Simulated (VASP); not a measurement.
Write the native input for VASP 6.6.1 that does the following.

```yaml
Task: single point
Functional: PBE
Potentials_or_basis: VASP PAW PBE potentials, release 64 (Ba_sv, Cd, B)
Cutoff: 520 eV
k_mesh: 8 × 8 × 6
Occupations: gaussian, width 0.1 eV
Spin: no spin polarisation
Dipole_correction: no
Further_INCAR_settings: ALGO = Fast; EDIFF = 1e-07; NBANDS = 27
```

The structure of Ba2CdB2 lies in POSCAR:

```
Ba2CdB2
1.0
    3.3072040386     -4.9208365147      0.0000000000
    3.3072040386      4.9208365147      0.0000000000
    0.0000000000      0.0000000000      6.5817247965
Ba Cd B
2 1 2
Direct
    0.5000000000      0.5000000000      0.0000000000
    0.0000000000      0.0000000000      0.5000000000
    0.5000000000      0.5000000000      0.5000000000
    0.2833436281      0.7166563719      0.5000000000
    0.7166563719      0.2833436281      0.5000000000
```

The cell was generated, and may not be a known phase.

These files were run (other wordings do the same):

INCAR

```
SYSTEM = Ba2CdB2
  PREC = Accurate
  ENCUT = 520
  EDIFF = 1E-7
  ISMEAR = 0
  SIGMA = 0.1
  LREAL = .False.
  LASPH = .True.
  NELM = 60
  ALGO = Fast
  ISIF = 2
  LWAVE = .False.
  LCHARG = .False.
  GGA = PE
  NBANDS = 27
```

KPOINTS

```
Automatic mesh
0
Gamma
  8 8 6
  0 0 0
```

Potentials or basis: VASP PAW PBE potentials, release 64 (Ba_sv, Cd, B).

Run with:

```sh
$ cat potpaw_PBE.64/Ba_sv/POTCAR potpaw_PBE.64/Cd/POTCAR potpaw_PBE.64/B/POTCAR > POTCAR
$ mpirun -np 1 vasp_std > vasp.out
```

It gave:

```
Pressure               : 0.2 GPa
Largest force          : 0.021 eV/Å
Band gap on the k mesh : zero (bands 19 and 20 overlap by 0.59 eV)
```

Caveat: spin-orbit coupling is left out, which moves the levels of the heavy elements.

Wall time 21 min on 1 thread of Oxide Virtual Turin-like Processor (shared host), peak memory 0.65 GiB.
